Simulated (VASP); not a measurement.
# Nd3Si2I (P-3m1) in VASP: further runs

Runs on Nd3Si2I. Level: PBE. Tasks: relaxation of cell and atoms, relaxation of shape and atoms at fixed volume.

Program: VASP 6.6.1. These are calculated values, not measurements. Logs are shortened: lines on timing, memory, paths and dates and some standing lists are left out, and cuts for length are marked.

## 1. The cell of the first run

It takes space group P-3m1 (No. 164, trigonal). The conventional cell has a = 4.310 Å, b = 4.310 Å, c = 11.248 Å, α = 90.00°, β = 90.00°, γ = 120.00°. Within 3.8 Å of Nd (site symmetry 3m) lie 3 Si at 2.90 Å and 3 I at 3.43 Å. Within 4.4 Å of Nd (site symmetry -3m) lie 6 Si at 3.06 Å and 12 Nd at 4.11 to 4.31 Å. Within 3.8 Å of Si (site symmetry 3m) lie 6 Nd at 2.90 to 3.06 Å. Within 4.6 Å of I (site symmetry -3m) lie 6 Nd at 3.43 Å and 6 I at 4.31 Å and 6 Si at 4.58 Å.

The cell was generated, and may not be a known phase.

## 2. Relaxation of cell and atoms, PBE

Contents of INCAR:

```
PREC = Accurate
ENCUT = 500
EDIFF = 1E-7
ISMEAR = 0
SIGMA = 0.1
LREAL = False
LASPH = True
NELM = 200
ALGO = Normal
ISIF = 3
LWAVE = False
LCHARG = False
GGA = PE
IBRION = 2
NSW = 100
EDIFFG = -0.01
GGA_COMPAT = False
NELMIN = 4
LMAXMIX = 6
```

Contents of KPOINTS:

```
regular mesh
0
Gamma
  12 12 4
```

Contents of POSCAR:

```
Nd3Si2I
1.0
    4.3103942457      0.0000000000      0.0000000000
   -2.1551971229      3.7329109171      0.0000000000
    0.0000000000      0.0000000000     11.2482526773
Nd Si I
3 2 1
Direct
    0.3333333333      0.6666666667      0.2094013680
    0.0000000000      0.0000000000      0.5000000000
    0.6666666667      0.3333333333      0.7905986320
    0.3333333333      0.6666666667      0.6577796018
    0.6666666667      0.3333333333      0.3422203982
    0.0000000000      0.0000000000      0.0000000000
```

Potentials or basis: VASP PAW PBE potentials, release 64 (Nd_3, Si, I), 4f in core.

Command:

```sh
$ cat potpaw_PBE.64/Nd_3/POTCAR potpaw_PBE.64/Si/POTCAR potpaw_PBE.64/I/POTCAR > POTCAR
$ mpirun -np 1 vasp_std > vasp.out
```

OUTCAR:

```text
PREC = Accurate
   ENCUT = 500
   EDIFF = 1E-7
   ISMEAR = 0
   LREAL = False
   LASPH = True
   NELM = 200
   ISIF = 3
   GGA = PE
   IBRION = 2
   NSW = 100
   EDIFFG = -0.01
   NELMIN = 4

 ion  position               nearest neighbor table
   1  0.333  0.667  0.209-   5 2.90   5 2.90   5 2.90   6 3.43   6 3.43   6 3.43
   2  0.000  0.000  0.500-   4 3.06   5 3.06   5 3.06   4 3.06   5 3.06   4 3.06
   3  0.667  0.333  0.791-   4 2.90   4 2.90   4 2.90   6 3.43   6 3.43   6 3.43
   4  0.333  0.667  0.658-   3 2.90   3 2.90   3 2.90   2 3.06   2 3.06   2 3.06
   5  0.667  0.333  0.342-   1 2.90   1 2.90   1 2.90   2 3.06   2 3.06   2 3.06
   6  0.000  0.000  0.000-   1 3.43   3 3.43   3 3.43   1 3.43   3 3.43   1 3.43

  LATTYP: Found a hexagonal cell.
 ALAT       =     4.3103942457
 C/A-ratio  =     2.6095647025

  Lattice vectors:

 A1 = (   4.3103942457,   0.0000000000,   0.0000000000)
 A2 = (  -2.1551971229,   3.7329109171,   0.0000000000)
 A3 = (   0.0000000000,   0.0000000000,  11.2482526773)

Analysis of symmetry for initial positions (statically):
=====================================================================
 Subroutine PRICEL returns:
 Original cell was already a primitive cell.

 Routine SETGRP: Setting up the symmetry group for a
 hexagonal supercell.

 Subroutine GETGRP returns: Found 12 space group operations
 (whereof 12 operations were pure point group operations)
 out of a pool of 24 trial point group operations.

The static configuration has the point symmetry D_3d.

Analysis of symmetry for dynamics (positions and initial velocities):
=====================================================================
 Subroutine PRICEL returns:
 Original cell was already a primitive cell.

 Routine SETGRP: Setting up the symmetry group for a
 hexagonal supercell.

 Subroutine GETGRP returns: Found 12 space group operations
 (whereof 12 operations were pure point group operations)
 out of a pool of 24 trial point group operations.

The dynamic configuration has the point symmetry D_3d.

 Subroutine INISYM returns: Found 12 space group operations
 (whereof 12 operations are pure point group operations),
 and found     1 'primitive' translations

----------------------------------------------------------------------------------------

                                     Primitive cell

  volume of cell :     180.9880

  direct lattice vectors                    reciprocal lattice vectors
     4.310394246  0.000000000  0.000000000     0.231997340  0.133943727  0.000000000
    -2.155197123  3.732910917  0.000000000     0.000000000  0.267887454  0.000000000
     0.000000000  0.000000000 11.248252677     0.000000000  0.000000000  0.088902697

  length of vectors
     4.310394246  4.310394246 11.248252677     0.267887454  0.267887454  0.088902697

  position of ions in fractional coordinates (direct lattice)
     0.333333333  0.666666667  0.209401368
     0.000000000  0.000000000  0.500000000
     0.666666667  0.333333333  0.790598632
     0.333333333  0.666666667  0.657779602
     0.666666667  0.333333333  0.342220398
     0.000000000  0.000000000  0.000000000

  ion indices of the primitive-cell ions
   primitive index   ion index
                 1           1
                 2           2
                 3           3
                 4           4
                 5           5
                 6           6

----------------------------------------------------------------------------------------

 KPOINTS: regular mesh

Automatic generation of k-mesh.
 Grid dimensions read from file:
 generate k-points for:   12   12    4

 Generating k-lattice:

  Cartesian coordinates                     Fractional coordinates (reciprocal lattice)
     0.019333112  0.011161977  0.000000000     0.083333333  0.000000000  0.000000000
     0.000000000  0.022323954  0.000000000     0.000000000  0.083333333  0.000000000
     0.000000000  0.000000000  0.022225674     0.000000000  0.000000000  0.250000000

  Length of vectors
     0.022323954  0.022323954  0.022225674

  Shift w.r.t. Gamma in fractional coordinates (k-lattice)
     0.000000000  0.000000000  0.000000000

 Subroutine IBZKPT returns following result:
 ===========================================

 Found     69 irreducible k-points:

 Following reciprocal coordinates:
            Coordinates               Weight
  0.000000  0.000000  0.000000      1.000000
  0.083333  0.000000  0.000000      6.000000
  0.166667  0.000000  0.000000      6.000000
  0.250000  0.000000  0.000000      6.000000
  0.333333  0.000000  0.000000      6.000000
  0.416667  0.000000  0.000000      6.000000
[... 16 lines left out ...]
  0.166667  0.000000  0.250000      6.000000
  0.000000  0.166667  0.250000      6.000000
 [... further k-points ...]
   k-points           NKPTS =     69   k-points in BZ     NKDIM =     69   number of bands    NBANDS=     28
   number of dos      NEDOS =    301   number of ions     NIONS =      6
   total plane-waves  NPLWV =  86016
   dimension x,y,z NGX =    32 NGY =   32 NGZ =   84
   dimension x,y,z NGXF=    64 NGYF=   64 NGZF=  168
   ions per type =               3   2   1
   NGX,Y,Z   is equivalent  to a cutoff of  12.34, 12.34, 12.41 a.u.
   NGXF,Y,Z  is equivalent  to a cutoff of  24.68, 24.68, 24.83 a.u.
 SYSTEM =  unknown system
   PREC   = accura    normal or accurate (medium, high low for compatibility)
   ISTART =      0    job   : 0-new  1-cont  2-samecut
   ICHARG =      2    charge: 1-file 2-atom 10-const
   ISPIN  =      1    spin polarized calculation?
   LNONCOLLINEAR =      F non collinear calculations
   LSORBIT =      F    spin-orbit coupling
   LASPH  =      T    aspherical Exc in radial PAW
   ENCUT  =  500.0 eV  36.75 Ry    6.06 a.u.   7.86  7.86 20.51*2*pi/ulx,y,z
   NELM   =    200;   NELMIN=  4; NELMDL= -5     # of ELM steps
   EDIFF  = 0.1E-06   stopping-criterion for ELM
   LREAL  =      F    real-space projection
   EDIFFG = -.1E-01   stopping-criterion for IOM
   NSW    =    100    number of steps for IOM
   IBRION =      2    ionic relax: 0-MD 1-quasi-New 2-CG
   NFREE  =      1    steps in history (QN), initial steepest desc. (CG)
   ISIF   =      3    stress and relaxation
   ISYM   =      2    0-nonsym 1-usesym 2-fastsym
   POTIM  = 0.5000    time-step for ionic-motion
   TEBEG  =    0.0;   TEEND  =   0.0 temperature during run
   PSTRESS=    0.0 pullay stress
   NELECT =      48.0000    total number of electrons
   NUPDOWN=      -1.0000    fix difference up-down
   EMIN   =  10.00;   EMAX   =-10.00  energy-range for DOS
   EFERMI =   0.00;   METHOD = LEGACY
   ISMEAR =     0;   SIGMA  =   0.10  broadening in eV -4-tet -1-fermi 0-gaus
   EFERMI_NEDOS =   21; number of points for ismear=-14 and -15
   IALGO  =     38    algorithm
   IMIX   =      4    mixing-type and parameters
     AMIX     =   0.40;   BMIX     =  1.00
     AMIX_MAG =   1.60;   BMIX_MAG =  1.00
  volume/ion in A,a.u.               =      30.16       203.56
  Fermi-wavevector in a.u.,A,eV,Ry     =   1.051813  1.987639 15.052280  1.106311
  Thomas-Fermi vector in A             =   2.186871
   LORBIT       =      0    0 simple, 1 ext, 2 COOP (PROOUT), +10 PAW based schemes
   GGA     = PE    functional components
   LHFCALC =     F    Hartree Fock is set to
   AEXX    =    0.0000 exact exchange contribution
   IVDW    =     0    specifies the selected vdW correction
   LEPSILON=     F    determine dielectric tensor
   LRPA    =     F    only Hartree local field effects (RPA)
 conjugate gradient relaxation of ions
 non-spin polarized calculation
 Gauss-broadening in eV      SIGMA  =   0.10
  energy-cutoff  :      500.00
  volume of cell :      180.99
 maximum number of plane-waves:      4650
   NGX = 15   NGY = 15   NGZ = 41

--------------------------------------- Ionic step        1  -------------------------------------------

 number of electron      47.9999999 magnetization

 Free energy of the ion-electron system (eV)
  ---------------------------------------------------
  ext. energy  EPLUGINS =         0.00000000
  ---------------------------------------------------
  free energy    TOTEN  =       -31.39627774 eV

  energy without entropy =      -31.38686926  energy(sigma->0) =      -31.39157350

------------------------ aborting loop because EDIFF is reached ----------------------------------------

  FORCE on cell =-STRESS in cart. coord.  units (eV):
  Direction    XX          YY          ZZ          XY          YZ          ZX
  --------------------------------------------------------------------------------------
  -------------------------------------------------------------------------------------
  Total        0.2185402      0.2185402      0.1686818     -0.0000000      0.0000000      0.0000000
  in kB        1.9346045      1.9346045      1.4932381     -0.0000000      0.0000000      0.0000000
  external PRESSURE =       1.7874823 kB  Pullay stress =       0.0000000 kB
[... 65 lines left out ...]
  energy  without entropy=      -31.3870090714  energy(sigma->0) =      -31.39176392

--------------------------------------- Ionic step        3  -------------------------------------------

 number of electron      47.9999999 magnetization

 Free energy of the ion-electron system (eV)
  ---------------------------------------------------
  ext. energy  EPLUGINS =         0.00000000
  ---------------------------------------------------
  free energy    TOTEN  =       -31.39662237 eV

  energy without entropy =      -31.38714874  energy(sigma->0) =      -31.39188555

 E-fermi :   4.1896     XC(G=0):  -9.4297

 val. band max:        4.1746811390   @ k =   0.0000   0.1667   0.2500
 cond. band min:       4.1965049985   @ k =   0.0000   0.0833   0.2500
 fundamental gap:      0.0218238595
 Fermi energy:         4.1896301398

 k-point     1 :       0.0000    0.0000    0.0000
  band No.  band energies     occupation
      1     -33.7037      2.00000
      2     -33.7030      2.00000
      3     -32.8667      2.00000
      4     -15.0074      2.00000
      5     -14.9683      2.00000
      6     -14.7446      2.00000
[... 733 lines left out ...]
     27       5.8158      0.00000
     28       5.8838      0.00000

 [... further k-points ...]

------------------------ aborting loop because EDIFF is reached ----------------------------------------

  FORCE on cell =-STRESS in cart. coord.  units (eV):
  Direction    XX          YY          ZZ          XY          YZ          ZX
  --------------------------------------------------------------------------------------
  -------------------------------------------------------------------------------------
  Total        0.0146711      0.0146711     -0.0307686     -0.0000000      0.0000000     -0.0000000
  in kB        0.1294681      0.1294681     -0.2715246     -0.0000000      0.0000000     -0.0000000
  external PRESSURE =      -0.0041962 kB  Pullay stress =       0.0000000 kB
[... 21 lines left out ...]
  FREE ENERGIE OF THE ION-ELECTRON SYSTEM (eV)
  ---------------------------------------------------
  free  energy   TOTEN  =       -31.3966223728 eV

  energy  without entropy=      -31.3871487356  energy(sigma->0) =      -31.39188555

 reached required accuracy - stopping structural energy minimisation
```

It took 6.4 min on 1 thread of Intel Xeon 6975P-C (Granite Rapids), shared host; peak memory 0.51 GiB.

Results:

```yaml
Free_energy: -31.3966 eV
Relaxed_volume: 30.26 Å³/atom
Relaxed_cell: a = 4.315 Å, b = 4.315 Å, c = 11.258 Å, α = 90.00°, β = 90.00°, γ = 120.00°
Space_group_after_relaxing_to_0.1_Å: P-3m1 (No. 164)
Energy_gained_by_relaxing: 0.1 meV/atom
Ionic_steps: 3
Pressure_after_relaxing: 0.0 GPa
Largest_force_after_relaxing: 0.009 eV/Å
Band_gap_on_the_k_mesh: zero (bands 24 and 25 overlap by 0.21 eV)
```

Forces in eV/Å, atoms in the order of the input:
```
Nd   0.000  0.000 -0.002
Nd   0.000  0.000  0.000
Nd   0.000  0.000  0.002
Si   0.000  0.000  0.009
Si   0.000  0.000 -0.009
I    0.000  0.000  0.000
```

The path:
```csv
step,energy change (eV),largest force (eV/Å),pressure (GPa),volume (Å³)
1,0.0000,0.0290,0.18,180.99
2,-0.0002,0.0165,-0.10,181.87
3,-0.0003,0.0093,0.00,181.56
```

Final structure:
```yaml
crystal:
  lattice:
    - [4.31527, 0.00000, 0.00000]
    - [-2.15763, 3.73713, 0.00000]
    - [0.00000, 0.00000, 11.25806]
  atoms:
    - { symbol: Nd, position: [0.33333, 0.66667, 0.20932] }
    - { symbol: Nd, position: [0.00000, 0.00000, 0.50000] }
    - { symbol: Nd, position: [0.66667, 0.33333, 0.79068] }
    - { symbol: Si, position: [0.33333, 0.66667, 0.65777] }
    - { symbol: Si, position: [0.66667, 0.33333, 0.34223] }
    - { symbol: I, position: [0.00000, 0.00000, 0.00000] }
```

Caveat: spin-orbit coupling is left out, which moves the levels of the heavy elements; the 4f electrons are frozen in the core, so they carry no moment and show no levels; the run has no spin polarisation.

[end of part 1 of 2]

The gap in the log of VASP goes by the Fermi energy; the results here count the filled bands.